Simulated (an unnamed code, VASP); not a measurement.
# TiSi2 in VASP and in the unnamed code

Contents of INCAR:

```
ALGO = Normal ; EDIFF = 1E-8
ENCUT = 520 ; GGA = PE
ISIF = 2 ; ISMEAR = -1
LASPH = T ; LCHARG = F
LEFG = T ; LREAL = F
LWAVE = F ; NBANDS = 29
NELM = 80 ; PREC = Accurate
SIGMA = 0.08
```

KPOINTS

```
k-points
0
Gamma
  8 8 8
```

Contents of POSCAR:

```
TiSi2
1.0
    0.0000000000      4.0356400000      4.2615000000
    2.3387700000      0.0000000000      4.2615000000
    2.3387700000      4.0356400000      0.0000000000
Ti Si
2 4
Direct
    0.7500000000      0.7500000000      0.7500000000
    0.5000000000      0.5000000000      0.5000000000
    0.0830000000      0.4170000000      0.0830000000
    0.4170000000      0.0830000000      0.4170000000
    0.1670000000      0.8330000000      0.1670000000
    0.8330000000      0.1670000000      0.8330000000
```

Input for the unnamed code:

```yaml
crystal:
  lattice:
    - [0.0, 4.03564, 4.2615]
    - [2.33877, 0.0, 4.2615]
    - [2.33877, 4.03564, 0.0]
  atoms:
    - { symbol: Ti, position: [0.75, 0.75, 0.75] }
    - { symbol: Ti, position: [0.5, 0.5, 0.5] }
    - { symbol: Si, position: [0.083, 0.417, 0.083] }
    - { symbol: Si, position: [0.417, 0.083, 0.417] }
    - { symbol: Si, position: [0.167, 0.833, 0.167] }
    - { symbol: Si, position: [0.833, 0.167, 0.833] }
kpoints:
  mp_grid: { grid: [8, 8, 8] }
scf:
  occupations: { method: fermi_dirac, width: 0.08 }
hamiltonian:
  xc: pbe
  pseudopotentials: { kind: all_electron, datasets: crystal }
output:
  forces: true
  stress: true
  eigenvalues: true
  efg: { contact_densities: true }
```

Change from the starting cell: equal xx and yy strain of -2 %, crystal datasets.

Alike in both runs: task electric field gradients; functional PBE; k mesh 8 × 8 × 8; occupations fermi-dirac, width 0.08 eV; no spin polarisation.

|  | VASP | unnamed code |
| --- | --- | --- |
| version | VASP 6.6.1 | unnamed code |
| potentials or method | VASP PAW PBE potentials, release 64 (Ti_sv, Si), cutoff 520 eV | all-electron PAW with datasets made for the crystal, scalar-relativistic |

|  | VASP | unnamed code | unnamed code less VASP |
| --- | --- | --- | --- |
| pressure (GPa) | 8.5 | 8.5 | +0.06 |
| traceless stress, the component that is largest in VASP (GPa) | -4.20 | -4.21 | -0.007 |
| rms of the force components (eV/Å) | 0.116 | 0.116 | -0.0003 |
| size of Vzz on the site where it differs most (V/Å²) | 7.1 | 7.9 | +0.83 |

Atom by atom the forces differ by 0.000 eV/Å (rms over components). The unnamed code ran all-electron here, and VASP with PAW potentials.

Time and hardware:

- unnamed code: 15 s of wall time on 2 threads of an AMD EPYC 7B13 (Zen 3), started by `dft run input.yaml --threads 2 --pin off --max-ram 6144MiB --backend cpu --events-out ev --progress --plain --runs-dir out`.

Each run was timed once on a shared host, so it is rough. A run may also have computed things that aren't shown. The unnamed code was a development build. These times show the scale of the cost.
